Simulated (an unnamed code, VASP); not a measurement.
Two plane-wave programs on Ag

```
CELL_PARAMETERS angstrom
0.00000 2.06750 2.06750
2.06750 0.00000 2.06750
2.06750 2.06750 0.00000
ATOMIC_POSITIONS crystal
Ag 0.00000 0.00000 0.00000
```

Alike in both runs: task relaxation of cell and atoms; functional LDA; k mesh 8 × 8 × 8; occupations gaussian, width 0.1 eV; no spin polarisation.

|  | VASP | unnamed code |
| --- | --- | --- |
| version | VASP 6.6.1 | unnamed code |
| potentials or method | VASP PAW LDA potentials, release 64 (Ag) | scalar-relativistic, plane waves, PAW |
| plane-wave cutoff (eV) | 600 | 420 |
| valence electrons in the cell | 11 | 19 |

```tsv
	VASP	unnamed code	unnamed code less VASP
gap on the k mesh at the Fermi level, each at its own relaxed structure (eV)	none	none	-
relaxed volume (Å³/atom)	16.13	16.11	-0.024
relaxed length of the cell vector where the two differ most in proportion (Å)	2.836	2.835	-0.0014
```

The unnamed code warns that its potentials were made for another functional, while VASP's fit it. LDA's correlation is that of Perdew and Zunger in VASP and of Perdew and Wang (1992) in the unnamed code. A gap of «none» marks a metal or a gap that the smearing closes. VASP's potentials hold 11 valence electrons a cell and the unnamed code's 19, so a difference there can come from the potentials and not from the codes.

Cost of the runs:

|  | VASP | unnamed code |
| --- | --- | --- |
| wall time | not given | 1.2 s |
| run on | 1 core | 4 threads |
| processor | Intel Xeon Platinum 8259CL (Skylake/Cascade Lake) | Arm Neoverse V1 |
| launch command | `mpirun -np 1 vasp_std > vasp.out` | `dft run input.yaml --threads 4 --pin off --max-ram 10240MiB --backend cpu --events-out ev --progress --plain --runs-dir out` |

Each time is that of a single run on a shared host, so it is rough. The unnamed code's time covers its whole relaxation, of 5 steps. The unnamed code was a development build.
